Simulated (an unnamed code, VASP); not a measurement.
**ZrS in VASP and in the unnamed code**

File INCAR:

```
SYSTEM = ZrS
ALGO     = Normal         ! electronic algorithm
EDIFF    = 1E-7           ! SCF threshold, eV
ENCUT    = 520            ! plane-wave cutoff, eV
GGA      = PS             ! functional
ISIF     = 2              ! what is computed and relaxed
ISMEAR   = 0              ! smearing method
LASPH    = .True.         ! aspherical terms in the spheres
LCHARG   = .False.        ! write CHGCAR
LREAL    = .False.        ! projectors in reciprocal space
LWAVE    = .False.        ! write WAVECAR
NBANDS   = 16             ! bands
NELM     = 80             ! most SCF steps
PREC     = Accurate       ! precision mode
SIGMA    = 0.1            ! smearing width, eV
```

File KPOINTS:

```
k-points
0
Gamma
  4 4 4
  0 0 0
```

POSCAR

```
ZrS
1.0
    0.0023080796      2.5902278765      2.5784757875
    2.5712696779      0.0047062676      2.5760775994
    2.6034255351      2.6199855458     -0.0274495897
Zr S
1 1
Direct
   -0.0346920541      0.0104428030     -0.0023085666
    0.5223744442      0.4693739948      0.4883330470
```

Input for the unnamed code:

```yaml
crystal:
  lattice:
    - [0.0023080796, 2.5902278765, 2.5784757875]
    - [2.5712696779, 0.0047062676, 2.5760775994]
    - [2.6034255351, 2.6199855458, -0.0274495897]
  atoms:
    - { symbol: Zr, position: [-0.0346920541, 0.010442803, -0.0023085666] }
    - { symbol: S, position: [0.5223744442, 0.4693739948, 0.488333047] }
basis:
  ecutwfc: 420
kpoints:
  mp_grid: { grid: [4, 4, 4] }
hamiltonian:
  xc: pbesol
scf:
  occupations: { method: gaussian, width: 0.1 }
output:
  forces: true
  stress: true
  eigenvalues: true
```

Change from the starting cell: kmesh displaced: [4, 4, 4] Gamma-centred.

Alike in both runs: task single point; functional PBEsol; k mesh 4 × 4 × 4; occupations gaussian, width 0.1 eV; no spin polarisation.

```csv
,VASP,unnamed code
version,VASP 6.6.1,unnamed code
potentials or method,"VASP PAW PBE potentials, release 64 (Zr_sv, S), cutoff 520 eV","scalar-relativistic, plane waves, PAW"
valence electrons in the cell,18,18
```

|  | VASP | unnamed code | unnamed code less VASP |
| --- | --- | --- | --- |
| gap on the k mesh at the Fermi level (eV) | none | none | - |
| pressure (GPa) | 0.5 | 0.2 | -0.25 |
| traceless stress, the component that is largest in VASP (GPa) | 1.90 | 1.93 | +0.024 |
| rms of the force components (eV/Å) | 0.932 | 0.927 | -0.0051 |

VASP's potentials were made for PBE, not for PBEsol. Atom by atom the forces differ by 0.005 eV/Å (rms over components). A gap of «none» marks a metal or a gap that the smearing closes.

The k mesh is coarse, so the values compare programs but aren't converged.

Run times:

|  | VASP | unnamed code |
| --- | --- | --- |
| wall time | not given | 3.8 s |
| run on | 1 core | 1 thread |
| processor | Intel Xeon 6975P-C | Arm Neoverse V1 |
| launch command | `mpirun -np 1 vasp_std > vasp.out` | `dft run input.yaml --threads 1 --pin off --max-ram 2560MiB --backend cpu --events-out ev --progress --plain --runs-dir out` |

Each time is that of a single run on a host shared with other jobs, which can slow it. A run may also have computed things that aren't shown. The unnamed code was a development build.
